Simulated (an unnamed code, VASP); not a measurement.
Two plane-wave programs on Cd2HgO3

```
Cd Hg O
1.0
     3.01715   -1.74189    0.03334
     3.01715    1.74189    0.03334
    -2.11898    0.00000    8.98033
Cd Hg O
2 1 3
Direct
  0.71640 0.71640 0.14871
  0.28360 0.28360 0.85129
  0.50000 0.50000 0.50000
  0.42641 0.42641 0.27825
  0.00000 0.00000 0.00000
  0.57359 0.57359 0.72175
```

Alike in both runs: functional PBE; k mesh 12 × 12 × 4; occupations fermi-dirac, width 0.15 eV; no spin polarisation.

The unnamed code relaxed the structure, and its values are those at the end. VASP's run is a single point on that final structure, the one shown.

|  | VASP | unnamed code |
| --- | --- | --- |
| version | VASP 6.6.1 | unnamed code |
| potentials or method | VASP PAW PBE potentials, release 64 (Cd_sv_GW, Hg_sv_GW, O) | scalar-relativistic, plane waves, PAW |
| plane-wave cutoff (eV) | 700 | 420 |
| valence electrons in the cell | 78 | 78 |

The unnamed code gave:

- gap on the k mesh at the Fermi level (eV): none
- pressure (GPa): 0.0
- rms of the force components (eV/Å): 0.000

Problem. What did VASP give for the same quantities?

Solution. gap on the k mesh at the Fermi level (eV): none; pressure (GPa): -0.1; rms of the force components (eV/Å): 0.016.

A gap of «none» marks a metal or a gap that the smearing closes. The functional is the same, so the differences come from potentials, cutoffs and numerics.

Spin-orbit coupling is off throughout.

Cost of the runs:

- unnamed code: 268 s of wall time on 1 thread of an Intel Xeon 6975P-C (Granite Rapids), started by `dft run input.yaml --threads 1 --pin off --max-ram 2560MiB --backend cpu --events-out ev --progress --plain --runs-dir out`.

Each run was timed once on a shared host, so it is rough. The unnamed code's time covers its whole relaxation, of 11 steps. The unnamed code was a development build.
